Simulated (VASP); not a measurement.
# Sr2VNiO6 (I4/m) in VASP: a series of runs

Sr2VNiO6 is run at these levels: PBE; tasks: single point.

All numbers are computed with VASP 6.6.1; they aren't measurements. Logs are shortened: lines on timing, memory, paths and dates and some standing lists are left out, and cuts for length are marked.

### Step 1. The cell of the first run

Symmetry: I4/m, No. 87, tetragonal system. Conventional cell: a = 5.544 Å, b = 5.544 Å, c = 7.894 Å, α = 90.00°, β = 90.00°, γ = 90.00°. Within 2.5 Å of O (site symmetry m) lie 1 V at 1.91 Å and 1 Ni at 2.04 Å. O (site symmetry 4) has 1 V at 1.93 Å and 1 Ni at 2.01 Å within 2.6 Å. Within 2.5 Å of V (site symmetry 4/m) lie 6 O at 1.91 to 1.93 Å. Sr (site symmetry -4) has 12 O at 2.62 to 2.96 Å and 4 V at 3.40 Å and 4 Ni at 3.40 Å within 3.5 Å. Ni (site symmetry 4/m) has 6 O at 2.01 to 2.04 Å within 2.7 Å.

### Step 2. Single point, PBE

Input file INCAR:

```
  PREC = Accurate
  ENCUT = 520
  EDIFF = 1E-6
  ISMEAR = -1
  SIGMA = 0.1
  LREAL = F
  LASPH = T
  NELM = 80
  ALGO = Normal
  ISIF = 2
  LWAVE = F
  LCHARG = F
  GGA = PE
  NBANDS = 50
```

Input file KPOINTS:

```
regular mesh
0
Gamma
  5 5 5
```

Input file POSCAR:

```
Sr2VNiO6
1.0
    0.0000000000      5.5436650000      0.0000000000
    5.5436650000      0.0000000000      0.0000000000
    2.7718320000      2.7718320000     -3.9469840000
O V Sr Ni
6 1 2 1
Direct
    0.2270000000      0.2890000000      0.0000000000
    0.2890000000      0.7730000000      0.0000000000
    0.7730000000      0.7110000000      0.0000000000
    0.7110000000      0.2270000000      0.0000000000
    0.2550000000      0.2550000000      0.4900000000
    0.7450000000      0.7450000000      0.5100000000
    0.5000000000      0.5000000000      0.0000000000
    0.7500000000      0.2500000000      0.5000000000
    0.2500000000      0.7500000000      0.5000000000
    0.0000000000      0.0000000000      0.0000000000
```

Potentials or basis: VASP PAW PBE potentials, release 64 (O, V_sv, Sr_sv, Ni).

The run is started by

```
> cat potpaw_PBE.64/O/POTCAR potpaw_PBE.64/V_sv/POTCAR potpaw_PBE.64/Sr_sv/POTCAR potpaw_PBE.64/Ni/POTCAR > POTCAR
> mpirun -np 1 vasp_std > vasp.out
```

OUTCAR:

```text
PREC = Accurate
   ENCUT = 520
   EDIFF = 1E-6
   ISMEAR = -1
   LREAL = F
   LASPH = T
   NELM = 80
   ISIF = 2
   GGA = PE

 ion  position               nearest neighbor table
   1  0.227  0.289  0.000-   7 1.91  10 2.04   9 2.62   8 2.62   8 2.96   9 2.96
   2  0.289  0.773  0.000-   7 1.91  10 2.04   9 2.62   8 2.62   9 2.96   8 2.96
   3  0.773  0.711  0.000-   7 1.91  10 2.04   8 2.62   9 2.62   9 2.96   8 2.96
   4  0.711  0.227  0.000-   7 1.91  10 2.04   8 2.62   9 2.62   8 2.96   9 2.96
   5  0.255  0.255  0.490-   7 1.93  10 2.01   8 2.77   9 2.77   9 2.77   8 2.77
   6  0.745  0.745  0.510-   7 1.93  10 2.01   9 2.77   8 2.77   9 2.77   8 2.77
   7  0.500  0.500  0.000-   1 1.91   2 1.91   3 1.91   4 1.91   5 1.93   6 1.93   8 3.40   9 3.40
                             8 3.40   9 3.40   9 3.40   8 3.40   9 3.40   8 3.40
   8  0.750  0.250  0.500-   4 2.62   3 2.62   1 2.62   2 2.62   5 2.77   6 2.77   5 2.77   6 2.77
                             4 2.96   1 2.96   3 2.96   2 2.96  10 3.40  10 3.40   7 3.40   7 3.40
   9  0.250  0.750  0.500-   2 2.62   1 2.62   3 2.62   4 2.62   5 2.77   6 2.77   5 2.77   6 2.77
                             2 2.96   3 2.96   1 2.96   4 2.96   7 3.40  10 3.40   7 3.40  10 3.40
  10  0.000  0.000  0.000-   6 2.01   5 2.01   2 2.04   3 2.04   4 2.04   1 2.04   9 3.40   8 3.40
                             8 3.40   9 3.40   8 3.40   9 3.40   8 3.40   9 3.40

  LATTYP: Found a body centered tetragonal cell.
 ALAT       =     5.5436650000
 C/A-ratio  =     1.4239619458

  Lattice vectors:

 A1 = (  -2.7718320000,   2.7718330000,   3.9469840000)
 A2 = (   2.7718330000,  -2.7718320000,   3.9469840000)
 A3 = (   2.7718320000,   2.7718320000,  -3.9469840000)

Analysis of symmetry for initial positions (statically):
=====================================================================
 Subroutine PRICEL returns:
 Original cell was already a primitive cell.

 Routine SETGRP: Setting up the symmetry group for a
 body centered tetragonal supercell.

 Subroutine GETGRP returns: Found  8 space group operations
 (whereof  8 operations were pure point group operations)
 out of a pool of 16 trial point group operations.

The static configuration has the point symmetry C_4h.

Analysis of symmetry for dynamics (positions and initial velocities):
=====================================================================
 Subroutine PRICEL returns:
 Original cell was already a primitive cell.

 Routine SETGRP: Setting up the symmetry group for a
 body centered tetragonal supercell.

 Subroutine GETGRP returns: Found  8 space group operations
 (whereof  8 operations were pure point group operations)
 out of a pool of 16 trial point group operations.

The dynamic configuration has the point symmetry C_4h.

 Subroutine INISYM returns: Found  8 space group operations
 (whereof  8 operations are pure point group operations),
 and found     1 'primitive' translations

----------------------------------------------------------------------------------------

                                     Primitive cell

  volume of cell :     121.2996

  direct lattice vectors                    reciprocal lattice vectors
     0.000000000  5.543665000  0.000000000     0.000000000  0.180386080  0.126678981
     5.543665000  0.000000000  0.000000000     0.180386080  0.000000000  0.126678981
     2.771832000  2.771832000 -3.946984000     0.000000000  0.000000000 -0.253358007

  length of vectors
     5.543665000  5.543665000  5.562803966     0.220423915  0.220423915  0.253358007

  position of ions in fractional coordinates (direct lattice)
     0.227000000  0.289000000  0.000000000
     0.289000000  0.773000000  0.000000000
     0.773000000  0.711000000  0.000000000
     0.711000000  0.227000000  0.000000000
     0.255000000  0.255000000  0.490000000
     0.745000000  0.745000000  0.510000000
     0.500000000  0.500000000  0.000000000
     0.750000000  0.250000000  0.500000000
     0.250000000  0.750000000  0.500000000
     0.000000000  0.000000000  0.000000000

  ion indices of the primitive-cell ions
   primitive index   ion index
                 1           1
                 2           2
                 3           3
                 4           4
                 5           5
                 6           6
                 7           7
                 8           8
                 9           9
                10          10

----------------------------------------------------------------------------------------

 KPOINTS: regular mesh

Automatic generation of k-mesh.
 Grid dimensions read from file:
 generate k-points for:    5    5    5

 Generating k-lattice:

  Cartesian coordinates                     Fractional coordinates (reciprocal lattice)
     0.000000000  0.036077216  0.025335796     0.200000000  0.000000000 -0.000000000
     0.036077216  0.000000000  0.025335796     0.000000000  0.200000000 -0.000000000
     0.000000000  0.000000000 -0.050671601     0.000000000  0.000000000  0.200000000

  Length of vectors
     0.044084783  0.044084783  0.050671601

  Shift w.r.t. Gamma in fractional coordinates (k-lattice)
     0.000000000  0.000000000  0.000000000

 Subroutine IBZKPT returns following result:
 ===========================================

 Found     21 irreducible k-points:

 Following reciprocal coordinates:
            Coordinates               Weight
  0.000000  0.000000  0.000000      1.000000
  0.200000  0.000000 -0.000000      8.000000
  0.400000  0.000000 -0.000000      8.000000
  0.200000  0.200000 -0.000000      8.000000
  0.400000  0.200000  0.000000      8.000000
 -0.200000 -0.400000  0.000000      8.000000
[... 13 lines left out ...]
  0.000000  0.000000  0.400000      2.000000
 -0.200000  0.000000  0.400000      4.000000
   k-points           NKPTS =     21   k-points in BZ     NKDIM =     21   number of bands    NBANDS=     50
   number of dos      NEDOS =    301   number of ions     NIONS =     10
   total plane-waves  NPLWV =  74088
   dimension x,y,z NGX =    42 NGY =   42 NGZ =   42
   dimension x,y,z NGXF=    84 NGYF=   84 NGZF=   84
   ions per type =               6   1   2   1
   NGX,Y,Z   is equivalent  to a cutoff of  12.60, 12.60, 12.55 a.u.
   NGXF,Y,Z  is equivalent  to a cutoff of  25.19, 25.19, 25.10 a.u.
 SYSTEM =  unknown system
   PREC   = accura    normal or accurate (medium, high low for compatibility)
   ISTART =      0    job   : 0-new  1-cont  2-samecut
   ICHARG =      2    charge: 1-file 2-atom 10-const
   ISPIN  =      1    spin polarized calculation?
   LNONCOLLINEAR =      F non collinear calculations
   LSORBIT =      F    spin-orbit coupling
   LASPH  =      T    aspherical Exc in radial PAW
   ENCUT  =  520.0 eV  38.22 Ry    6.18 a.u.  10.31 10.31 10.34*2*pi/ulx,y,z
   NELM   =     80;   NELMIN=  2; NELMDL= -5     # of ELM steps
   EDIFF  = 0.1E-05   stopping-criterion for ELM
   LREAL  =      F    real-space projection
   EDIFFG = 0.1E-04   stopping-criterion for IOM
   NSW    =      0    number of steps for IOM
   IBRION =     -1    ionic relax: 0-MD 1-quasi-New 2-CG
   NFREE  =      0    steps in history (QN), initial steepest desc. (CG)
   ISIF   =      2    stress and relaxation
   ISYM   =      2    0-nonsym 1-usesym 2-fastsym
   POTIM  = 0.5000    time-step for ionic-motion
   TEBEG  =    0.0;   TEEND  =   0.0 temperature during run
   PSTRESS=    0.0 pullay stress
   NELECT =      79.0000    total number of electrons
   NUPDOWN=      -1.0000    fix difference up-down
   EMIN   =  10.00;   EMAX   =-10.00  energy-range for DOS
   EFERMI =   0.00;   METHOD = LEGACY
   ISMEAR =    -1;   SIGMA  =   0.10  broadening in eV -4-tet -1-fermi 0-gaus
   EFERMI_NEDOS =   21; number of points for ismear=-14 and -15
   IALGO  =     38    algorithm
   IMIX   =      4    mixing-type and parameters
     AMIX     =   0.40;   BMIX     =  1.00
     AMIX_MAG =   1.60;   BMIX_MAG =  1.00
  volume/ion in A,a.u.               =      12.13        81.86
  Fermi-wavevector in a.u.,A,eV,Ry     =   1.419049  2.681614 27.398056  2.013700
  Thomas-Fermi vector in A             =   2.540110
   LORBIT       =      0    0 simple, 1 ext, 2 COOP (PROOUT), +10 PAW based schemes
   GGA     = PE    functional components
   LHFCALC =     F    Hartree Fock is set to
   AEXX    =    0.0000 exact exchange contribution
   IVDW    =     0    specifies the selected vdW correction
   LEPSILON=     F    determine dielectric tensor
   LRPA    =     F    only Hartree local field effects (RPA)
 non-spin polarized calculation
  energy-cutoff  :      520.00
  volume of cell :      121.30
 maximum number of plane-waves:      3287
 NGX is ok and might be reduce to    42
   NGX = 21   NGY = 21   NGZ = 21

 number of electron      79.0000017 magnetization

 Free energy of the ion-electron system (eV)
  ---------------------------------------------------
  ext. energy  EPLUGINS =         0.00000000
  ---------------------------------------------------
  free energy    TOTEN  =       -69.49221050 eV

  energy without entropy =      -69.36560340  energy(sigma->0) =      -69.42890695

 E-fermi :   3.8335     XC(G=0): -11.1114

 val. band max:        3.8186406362   @ k =  -0.2000   0.0000   0.2000
 cond. band min:       3.8366546705   @ k =   0.4000   0.4000  -0.0000
 fundamental gap:      0.0180140343
 Fermi energy:         3.8334880822

 k-point     1 :       0.0000    0.0000    0.0000
  band No.  band energies     occupation
      1     -61.7110      2.00000
      2     -35.5083      2.00000
      3     -35.5019      2.00000
      4     -35.5019      2.00000
      5     -29.1729      2.00000
      6     -29.1151      2.00000
[... 42 lines left out ...]
     49       9.7533      0.00000
     50      10.5032      0.00000
[... 1058 lines left out ...]
     49      11.5337      0.00000
     50      11.9564      0.00000

------------------------ aborting loop because EDIFF is reached ----------------------------------------

  FORCE on cell =-STRESS in cart. coord.  units (eV):
  Direction    XX          YY          ZZ          XY          YZ          ZX
  --------------------------------------------------------------------------------------
  -------------------------------------------------------------------------------------
  Total       -5.9104728     -5.9104728     -5.4960107      0.0000007     -0.0000007     -0.0000007
  in kB      -78.0680774    -78.0680774    -72.5936832      0.0000092     -0.0000092     -0.0000092
  external PRESSURE =     -76.2432793 kB  Pullay stress =       0.0000000 kB

 VOLUME and BASIS-vectors are now :
 -----------------------------------------------------------------------------
  energy-cutoff  :      520.00
  volume of cell :      121.30
      direct lattice vectors                 reciprocal lattice vectors
     0.000000000  5.543665000  0.000000000     0.000000000  0.180386080  0.126678981
     5.543665000  0.000000000  0.000000000     0.180386080  0.000000000  0.126678981
     2.771832000  2.771832000 -3.946984000     0.000000000  0.000000000 -0.253358007

 POSITION                                       TOTAL-FORCE (eV/Angst)
 -----------------------------------------------------------------------------------
      1.60212      1.25841      0.00000        -0.191333     -0.053912     -0.000000
      4.28525      1.60212      0.00000         0.053912     -0.191333     -0.000000
      3.94155      4.28525      0.00000         0.191333      0.053912     -0.000000
      1.25841      3.94155      0.00000        -0.053912      0.191333     -0.000000
      2.77183      2.77183     -1.93402         0.000000      0.000000      0.002244
      5.54366      5.54366     -2.01296        -0.000000     -0.000000     -0.002244
      2.77183      2.77183      0.00000         0.000000     -0.000000     -0.000000
      2.77183      5.54366     -1.97349         0.000000     -0.000000     -0.000000
      5.54366      2.77183     -1.97349         0.000000     -0.000000      0.000000
      0.00000      0.00000      0.00000         0.000000     -0.000000     -0.000000
 -----------------------------------------------------------------------------------
    total drift:                               -0.000000      0.000000     -0.000000

  FREE ENERGIE OF THE ION-ELECTRON SYSTEM (eV)
  ---------------------------------------------------
  free  energy   TOTEN  =       -69.4922105018 eV

  energy  without entropy=      -69.3656034001  energy(sigma->0) =      -69.42890695
```

It took 4.7 min on 1 thread of AMD EPYC 7R13, shared host; peak memory 0.3 GiB.

Results:

| Property | Result |
| --- | --- |
| Free energy | -69.4922 eV |
| Pressure | -7.6 GPa |
| Largest force | 0.199 eV/Å |
| Band gap on the k mesh | zero (an odd number of electrons rules out a gap without spin polarisation) |

Forces on the atoms (eV/Å):
```
O   -0.191 -0.054  0.000
O    0.054 -0.191  0.000
O    0.191  0.054  0.000
O   -0.054  0.191  0.000
O    0.000  0.000  0.002
O    0.000  0.000 -0.002
V    0.000  0.000  0.000
Sr   0.000  0.000  0.000
Sr   0.000  0.000  0.000
Ni   0.000  0.000  0.000
```

Stress tensor (GPa, compression positive):
```
-7.81  0.00  0.00
 0.00 -7.81  0.00
 0.00  0.00 -7.26
```

Caveat: the cell stands under tension; an odd number of electrons without spin polarisation forces a metal; a magnetic or distorted state may lie lower; the run has no spin polarisation; semilocal functionals often make such compounds metallic where correlation or magnetic order opens a gap, which also shifts bond lengths. Spin polarisation is off, so any magnetic state and its effect on volume and gap are missing.

(Part 1 of 2 ends here.)

The gap in the log of VASP goes by the Fermi energy; the results here count the filled bands.